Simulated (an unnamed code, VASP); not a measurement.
## NaHF2 in VASP and in the unnamed code

Contents of INCAR:

```
SYSTEM = NaHF2
PREC = Accurate
ENCUT = 520
EDIFF = 1E-8
ISMEAR = -1
SIGMA = 0.02
LREAL = .FALSE.
LASPH = .TRUE.
NELM = 60
ALGO = Normal
ISIF = 2
LWAVE = .FALSE.
LCHARG = .FALSE.
GGA = CA
LEFG = .TRUE.
NBANDS = 19
```

KPOINTS

```
regular mesh
0
G
  10 10 10
  0 0 0
```

Contents of POSCAR:

```
NaHF2
1.0
    1.7284452171      0.9979183114      4.5924819918
   -1.7284452171      0.9979183114      4.5924819918
    0.0000000000     -1.9958366228      4.5924819918
Na H F
1 1 2
Direct
    0.0000000000      0.0000000000      0.0000000000
    0.5000000000      0.5000000000      0.5000000000
    0.4100000000      0.4100000000      0.4100000000
    0.5900000000      0.5900000000      0.5900000000
```

Input for the unnamed code:

```yaml
crystal:
  lattice:
    - [1.7284452171, 0.9979183114, 4.5924819918]
    - [-1.7284452171, 0.9979183114, 4.5924819918]
    - [0.0, -1.9958366228, 4.5924819918]
  atoms:
    - { symbol: Na, position: [0.0, 0.0, 0.0] }
    - { symbol: H, position: [0.5, 0.5, 0.5] }
    - { symbol: F, position: [0.41, 0.41, 0.41] }
    - { symbol: F, position: [0.59, 0.59, 0.59] }
kpoints:
  mp_grid: { grid: [10, 10, 10] }
scf:
  occupations: { method: fermi_dirac, width: 0.02 }
hamiltonian:
  xc: lda
  pseudopotentials: { kind: all_electron, datasets: crystal }
output:
  forces: true
  stress: true
  eigenvalues: true
  efg: { contact_densities: true }
```

Change from the starting cell: zz strain of -1 %, crystal datasets.

Alike in both runs: task electric field gradients; functional LDA; k mesh 10 × 10 × 10; occupations fermi-dirac, width 0.02 eV; no spin polarisation.

```csv
,VASP,unnamed code
version,VASP 6.6.1,unnamed code
potentials or method,"VASP PAW LDA potentials, release 64 (Na_pv, H, F), cutoff 520 eV","all-electron PAW with datasets made for the crystal, scalar-relativistic"
```

|  | VASP | unnamed code | unnamed code less VASP |
| --- | --- | --- | --- |
| gap on the k mesh at the Fermi level (eV) | 6.38 | 6.41 | +0.024 |
| pressure (GPa) | -6.4 | -6.3 | +0.04 |
| traceless stress, the component that is largest in VASP (GPa) | -9.85 | -10.25 | -0.395 |
| rms of the force components (eV/Å) | 0.814 | 0.836 | +0.0213 |
| size of Vzz on the site where it differs most (V/Å²) | 115.9 | 113.2 | -2.68 |

LDA's correlation is that of Perdew and Zunger in VASP and of Perdew and Wang (1992) in the unnamed code. Atom by atom the forces differ by 0.021 eV/Å (rms over components). The unnamed code ran all-electron here, and VASP with PAW potentials.

Time and hardware:

|  | VASP | unnamed code |
| --- | --- | --- |
| wall time | not given | 31 s |
| run on | 1 core | 1 thread |
| processor | Intel Xeon Platinum 8488C (Sapphire Rapids) | Arm Neoverse V2 |
| launch command | `mpirun -np 1 vasp_std > vasp.out` | `dft run input.yaml --threads 1 --pin off --max-ram 4096MiB --backend cpu --events-out ev --progress --plain --runs-dir out` |

Each run was timed once on a shared host, so it is rough. A run may also have computed things that aren't shown. The unnamed code was a development build. These times show the scale of the cost.
